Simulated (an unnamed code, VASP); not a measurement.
# One calculation of Ir, two programs

The input INCAR:

```
SYSTEM = Ir
ALGO = Normal
EDIFF = 1E-6
ENCUT = 560
GGA = PS
GGA_COMPAT = .False.
ISIF = 2
ISMEAR = 0
LASPH = .True.
LCHARG = .False.
LREAL = .False.
LWAVE = .False.
NBANDS = 78
NELM = 120
PREC = Accurate
SIGMA = 0.15
```

File KPOINTS:

```
k-points
0
Gamma
  14 14 14
  0 0 0
```

POSCAR

```
Ir
1.0
   -3.8302304141      3.8302304141      0.0000000000
   -3.8302304141      0.0000000000      3.8302304141
    0.0000000000      3.8302304141      3.8302304141
Ir
8
Direct
    0.0000000000      0.0000000000      0.0000000000
    0.5000000000      0.0000000000      0.0000000000
    0.0000000000      0.5000000000      0.0000000000
    0.0000000000      0.0000000000      0.5000000000
    0.5000000000      0.5000000000      0.0000000000
    0.5000000000      0.0000000000      0.5000000000
    0.0000000000      0.5000000000      0.5000000000
    0.5000000000      0.5000000000      0.5000000000
```

Input for the unnamed code:

```yaml
crystal:
  lattice:
    - [-3.8302304141, 3.8302304141, 0.0]
    - [-3.8302304141, 0.0, 3.8302304141]
    - [0.0, 3.8302304141, 3.8302304141]
  atoms:
    - { symbol: Ir, position: [0.0, 0.0, 0.0] }
    - { symbol: Ir, position: [0.5, 0.0, 0.0] }
    - { symbol: Ir, position: [0.0, 0.5, 0.0] }
    - { symbol: Ir, position: [0.0, 0.0, 0.5] }
    - { symbol: Ir, position: [0.5, 0.5, 0.0] }
    - { symbol: Ir, position: [0.5, 0.0, 0.5] }
    - { symbol: Ir, position: [0.0, 0.5, 0.5] }
    - { symbol: Ir, position: [0.5, 0.5, 0.5] }
basis:
  ecutwfc: 420
kpoints:
  mp_grid: { grid: [14, 14, 14] }
hamiltonian:
  xc: pbesol
scf:
  occupations: { method: gaussian, width: 0.15 }
output:
  forces: true
  stress: true
  eigenvalues: true
```

Alike in both runs: task single point; functional PBEsol; k mesh 14 × 14 × 14; occupations gaussian, width 0.15 eV; no spin polarisation.

```csv
,VASP,unnamed code
version,VASP 6.6.1,unnamed code
potentials or method,"VASP PAW PBE potentials, release 64 (Ir_sv_GW)","scalar-relativistic, plane waves, PAW"
plane-wave cutoff (eV),560,420
valence electrons in the cell,136,136
```

The unnamed code gave:

```
gap on the k mesh at the Fermi level (eV) : none
pressure (GPa)                            : 0.1
```

Task: Which values does VASP return?

Result: gap on the k mesh at the Fermi level (eV): none; pressure (GPa): -1.8.

VASP's potentials were made for PBE, not for PBEsol. A gap of «none» marks a metal or a gap that the smearing closes. The functional is the same, so the differences come from potentials, cutoffs and numerics.

Neither program's run includes spin-orbit coupling.

Run times:

|  | unnamed code | VASP |
| --- | --- | --- |
| wall time | 77 s | not given |
| run on | 1 thread | 1 core |
| processor | Intel Xeon at 2.5 GHz (Skylake/Cascade Lake) | Intel Xeon Platinum 8259CL (Skylake/Cascade Lake) |
| launch command | `dft run input.yaml --threads 1 --pin off --max-ram 2560MiB --backend cpu --events-out ev --progress --plain --runs-dir out` | `mpirun -np 1 vasp_std > vasp.out` |

Each run was timed once on a host shared with other jobs, which can slow it. A time includes anything else that the run computed. The unnamed code was a development build.
